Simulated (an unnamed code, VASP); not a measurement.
**Two plane-wave programs on Nb**

INCAR

```
ALGO = Normal ; EDIFF = 1E-7
ENCUT = 520 ; ISIF = 2
ISMEAR = -1 ; LASPH = True
LCHARG = False ; LREAL = False
LWAVE = False ; NBANDS = 12
NELM = 60 ; PREC = Accurate
SIGMA = 0.1
```

KPOINTS

```
k-points
0
Gamma
  2 2 2
```

The input POSCAR:

```
Nb
1.0
   -1.6231103068      1.6231103068      1.6231103068
    1.6231103068     -1.6231103068      1.6231103068
    1.6231103068      1.6231103068     -1.6231103068
Nb
1
Direct
    0.0000000000      0.0000000000      0.0000000000
```

Input for the unnamed code:

```yaml
crystal:
  lattice:
    - [-1.6231103068, 1.6231103068, 1.6231103068]
    - [1.6231103068, -1.6231103068, 1.6231103068]
    - [1.6231103068, 1.6231103068, -1.6231103068]
  atoms:
    - { symbol: Nb, position: [0.0, 0.0, 0.0] }
hamiltonian:
  xc: lda
  pseudopotentials:
    kind: paw
    paw:
      Nb: "pseudopotentials/Nb.paw"
basis:
  ecutwfc: 420
  fft_grid_basis: typed
kpoints:
  mp_grid: { grid: [2, 2, 2], shift: [0, 0, 0] }
magnetization:
  spin_polarized: false
scf:
  occupations: { method: fermi_dirac, width: 0.1 }
  lower_state_search: "off"
output:
  stress: true
```

Alike in both runs: task single point; functional LDA; k mesh 2 × 2 × 2; occupations fermi-dirac, width 0.1 eV; no spin polarisation.

```csv
,VASP,unnamed code
version,VASP 6.6.1,unnamed code
potentials or method,"VASP PAW LDA potentials, release 64 (Nb_sv), cutoff 520 eV","plane waves (420 eV) with PAW, scalar-relativistic"
valence electrons in the cell,13,13
```

```csv
,VASP,unnamed code,unnamed code less VASP
pressure (GPa),-23.3,-23.3,+0.03
```

LDA's correlation is that of Perdew and Zunger in VASP and of Perdew and Wang (1992) in the unnamed code.

The k mesh is coarse, so the values compare programs but aren't converged.

Time and hardware:

|  | unnamed code | VASP |
| --- | --- | --- |
| wall time | 0.22 s | not given |
| run on | 2 threads | 1 core |
| processor | Arm Neoverse V2 | Intel Xeon 8259CL |
| launch command | `dft run input.yaml --threads 2 --pin off --max-ram 5120MiB --backend cpu --events-out ev --progress --plain --runs-dir out` | `mpirun -np 1 vasp_std > vasp.out` |

Each time is that of a single run on a host shared with other jobs, which can slow it. A run may also have computed things that aren't shown. The unnamed code was a development build. These times show the scale of the cost.
